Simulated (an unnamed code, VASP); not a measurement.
One calculation of SnPb2O3, two programs

```xyz
12
Lattice="3.9811 0.0000 0.0000 0.0000 3.9811 0.0000 0.0000 0.0000 15.8431" Properties=species:S:1:pos:R:3 pbc="T T T"
Sn    1.9906    1.9906    1.1917
Sn    1.9906    1.9906    6.3767
Pb    1.9906    1.9906   11.7166
Pb    0.0000    0.0000    4.0418
Pb    0.0000    0.0000    9.2808
Pb    0.0000    0.0000   14.6993
O     1.9906    0.0000    0.1167
O     1.9906    0.0000    5.3030
O     1.9906    0.0000   10.5346
O     0.0000    1.9906    0.1167
O     0.0000    1.9906    5.3030
O     0.0000    1.9906   10.5346
```

Alike in both runs: functional PBE; k mesh 4 × 4 × 1; occupations gaussian, width 0.1 eV; no spin polarisation.

The unnamed code relaxed the structure, and its values are those at the end. VASP's run is a single point on that final structure, the one shown.

|  | VASP | unnamed code |
| --- | --- | --- |
| version | VASP 6.6.1 | unnamed code |
| potentials or method | VASP PAW PBE potentials, release 64 (Sn_d, Pb_d, O) | scalar-relativistic, plane waves, PAW |
| plane-wave cutoff (eV) | 520 | 420 |
| valence electrons in the cell | 120 | 120 |

VASP gave:

- gap on the k mesh at the Fermi level (eV): 1.18
- least direct gap on the mesh (eV): 1.61
- pressure (GPa): 0.3
- rms of the force components (eV/Å): 0.017

Task: Which values does the unnamed code return?

Result: gap on the k mesh at the Fermi level (eV): 1.17; least direct gap on the mesh (eV): 1.64; pressure (GPa): 0.3; rms of the force components (eV/Å): 0.008.

Spin-orbit coupling is off throughout.

How long it took:

- unnamed code: 19 s of wall time on 1 thread of an AMD EPYC 9R45 (Zen 5), started by `dft run input.yaml --threads 1 --pin off --max-ram 2560MiB --backend cpu --events-out ev --progress --plain --runs-dir out`.

Each time is that of a single run on a shared host, so it is rough. The unnamed code's time covers its whole relaxation, of 6 steps. The unnamed code was a development build.
